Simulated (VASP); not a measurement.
CaMg, 4 atoms in the cell. Symmetry: Pm, No. 6, monoclinic system. Conventional cell: a = 3.890 Å, b = 5.663 Å, c = 5.684 Å, α = 90.00°, β = 90.00°, γ = 90.00°. Within 4.5 Å of Ca (site symmetry m) lie 8 Mg at 3.42 to 3.47 Å and 6 Ca at 3.89 to 4.05 Å. Within 4.5 Å of Ca (site symmetry m) lie 8 Mg at 3.42 to 3.46 Å and 6 Ca at 3.89 to 4.05 Å. Within 4.5 Å of Mg (site symmetry m) lie 8 Ca at 3.42 to 3.47 Å and 6 Mg at 3.89 to 4.07 Å. Mg (site symmetry m) has 8 Ca at 3.43 to 3.46 Å and 6 Mg at 3.89 to 4.07 Å within 4.5 Å. 

| Item | Value |
| --- | --- |
| Program | VASP 6.6.1 |
| Task | single point |
| Functional | PBEsol |
| Potentials or basis | VASP PAW PBE potentials, release 64 (Ca_sv, Mg) |
| Cutoff | 520 eV |
| k mesh | 4 × 6 × 4 |
| Occupations | methfessel-paxton, width 0.1 eV |
| Spin | no spin polarisation |
| Dipole correction | no |
| Further INCAR settings | ALGO = Normal; EDIFF = 1e-06; NBANDS = 20 |

Potentials or basis: VASP PAW PBE potentials, release 64 (Ca_sv, Mg).

Launch:

```sh
$ cat potpaw_PBE.64/Ca_sv/POTCAR potpaw_PBE.64/Mg/POTCAR > POTCAR
$ mpirun -np 1 vasp_std > vasp.out
```

Hardware: 1 thread of Intel(R) Xeon(R) Platinum 8559C (Emerald Rapids), with other jobs on the host.

**Question.** How long does it take, and how much memory?

**Answer.** It took 48 s on 1 thread of Intel(R) Xeon(R) Platinum 8559C (Emerald Rapids), with other jobs on the host, peak memory 0.27 GiB. Counts: scf iterations 12, k points 42.
